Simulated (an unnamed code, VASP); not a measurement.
MgO in VASP and in the unnamed code

INCAR

```
SYSTEM = MgO
PREC = Accurate ; ENCUT = 600
EDIFF = 1E-6 ; ISMEAR = 0
SIGMA = 0.02 ; LREAL = .False.
LASPH = .True. ; NELM = 100
ALGO = Normal ; ISIF = 3
LWAVE = .False. ; LCHARG = .False.
IBRION = 2 ; NSW = 100
EDIFFG = -0.002
```

Contents of KPOINTS:

```
Automatic mesh
0
Gamma
  10 10 10
  0 0 0
```

File POSCAR:

```
MgO
1.0
    0.0000000000      2.0816499858      2.0816499858
    2.0816499858      0.0000000000      2.0816499858
    2.0816499858      2.0816499858      0.0000000000
Mg O
1 1
Direct
    0.0000000000      0.0000000000      0.0000000000
    0.5000000000      0.5000000000      0.5000000000
```

Input for the unnamed code:

```yaml
crystal:
  lattice:
    - [0.0, 2.0816499858, 2.0816499858]
    - [2.0816499858, 0.0, 2.0816499858]
    - [2.0816499858, 2.0816499858, 0.0]
  atoms:
    - { symbol: Mg, position: [0.0, 0.0, 0.0] }
    - { symbol: O, position: [0.5, 0.5, 0.5] }
basis:
  ecutwfc: 420
kpoints:
  mp_grid: { grid: [10, 10, 10] }
hamiltonian:
  xc: lda
  pseudopotentials: { kind: paw, paw: { folder: soft_1 } }
scf:
  occupations: { method: gaussian, width: 0.02 }
output:
  forces: true
  stress: true
  eigenvalues: true
  write_density: true
  write_potential: true
  elf: true
  volumetric_format: npy
relax:
  adjacent_minimum: "off"
  f_tol: 0.002
  max_steps: 80
  cell: { stress_tol: 0.02 }
```

Alike in both runs: task relaxation of cell and atoms; functional LDA; k mesh 10 × 10 × 10; occupations gaussian, width 0.02 eV; no spin polarisation.

|  | VASP | unnamed code |
| --- | --- | --- |
| version | VASP 6.6.1 | unnamed code |
| potentials or method | VASP PAW LDA potentials, release 64 (Mg, O), cutoff 600 eV | scalar-relativistic, plane waves, PAW |
| valence electrons in the cell | 8 | 16 |

```tsv
	VASP	unnamed code	unnamed code less VASP
gap on the k mesh at the Fermi level, each at its own relaxed structure (eV)	5.15	5.03	-0.124
relaxed volume (Å³/atom)	8.89	9.00	+0.110
relaxed cell length with the largest relative difference (Å)	2.930	2.942	+0.0121
```

LDA's correlation is that of Perdew and Zunger in VASP and of Perdew and Wang (1992) in the unnamed code. VASP's potentials hold 8 valence electrons a cell and the unnamed code's 16, so a difference there can come from the potentials and not from the codes.

Run times:

- unnamed code: 1.6 s of wall time on 4 threads of an Intel Xeon Platinum 8375C (Ice Lake), started by `dft run input.yaml --threads 4 --pin off --max-ram 10240MiB --backend cpu --events-out ev --progress --plain --runs-dir out`.

Each time is that of a single run on a host shared with other jobs, which can slow it. The unnamed code's time covers its whole relaxation, of 4 steps. The unnamed code was a development build. These times show the scale of the cost.
